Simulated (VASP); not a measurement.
Input of a VASP 6.6.1 run:

File INCAR:

```
PREC = Accurate
ENCUT = 600
EDIFF = 1E-7
ISMEAR = -1
SIGMA = 0.05
LREAL = False
LASPH = True
NELM = 60
ALGO = Normal
ISIF = 3
LWAVE = False
LCHARG = False
GGA = PE
IVDW = 12
IBRION = 2
NSW = 60
EDIFFG = -0.01
```

The input KPOINTS:

```
regular mesh
0
Gamma
  9 6 6
```

File POSCAR:

```
Sb
1.0
    3.1224020000      0.0000000000      0.0000000000
    0.0000000000      4.3475180000      0.0000000000
   -0.0389150000      0.0000000000      4.4058520000
Sb
2
Direct
    0.0113890000      0.2500000000      0.2411660000
    0.9886110000      0.7500000000      0.7588340000
```

Potentials or basis: VASP PAW PBE potentials, release 64 (Sb).

Launch:

```bash
$ cat potpaw_PBE.64/Sb/POTCAR > POTCAR
$ mpirun -np 1 vasp_std > vasp.out
```

Problem. Predict the relaxed cell.

Solution. a = 3.074 Å, b = 4.286 Å, c = 4.345 Å, α = 90.00°, β = 89.99°, γ = 90.00°.

Problem. What does it give for the dispersion energy per atom?

Solution. -0.500 eV.

Problem. Predict the space group after relaxing (to 0.1 Å).

Solution. Pm-3m (No. 221).

Step by step:
| step | energy change (eV) | largest force (eV/Å) | pressure (GPa) | volume (Å³) |
| --- | --- | --- | --- | --- |
| 1 | 0.0000 | 0.0638 | -2.23 | 59.81 |
| 2 | -0.0130 | 0.1451 | 1.34 | 56.28 |
| 3 | -0.0176 | 0.1162 | 0.04 | 57.42 |
| 4 | -0.0191 | 0.1027 | 0.04 | 57.37 |
| 5 | -0.0219 | 0.0529 | 0.09 | 57.19 |
| 6 | -0.0194 | 0.0438 | 0.44 | 56.84 |
| 7 | -0.0222 | 0.0283 | 0.14 | 57.10 |
| 8 | -0.0226 | 0.0184 | -0.19 | 57.43 |
| 9 | -0.0227 | 0.0201 | -0.09 | 57.33 |
| 10 | -0.0228 | 0.0172 | 0.10 | 57.16 |
| 11 | -0.0228 | 0.0178 | 0.06 | 57.20 |
| 12 | -0.0229 | 0.0160 | 0.06 | 57.19 |
| 13 | -0.0231 | 0.0172 | 0.09 | 57.16 |
| 14 | -0.0231 | 0.0205 | 0.10 | 57.15 |
| 15 | -0.0232 | 0.0191 | -0.17 | 57.40 |
| 16 | -0.0232 | 0.0197 | -0.05 | 57.28 |
| 17 | -0.0233 | 0.0147 | -0.02 | 57.27 |
| 18 | -0.0233 | 0.0102 | 0.00 | 57.25 |
| 19 | -0.0234 | 0.0050 | 0.01 | 57.23 |

Timing: the PBE+D3(BJ) cell relaxation behind this (2 atoms in its input) took 4.5 min of wall time on one MPI rank of Intel Xeon 6975P-C (Granite Rapids). The host was shared with other jobs.
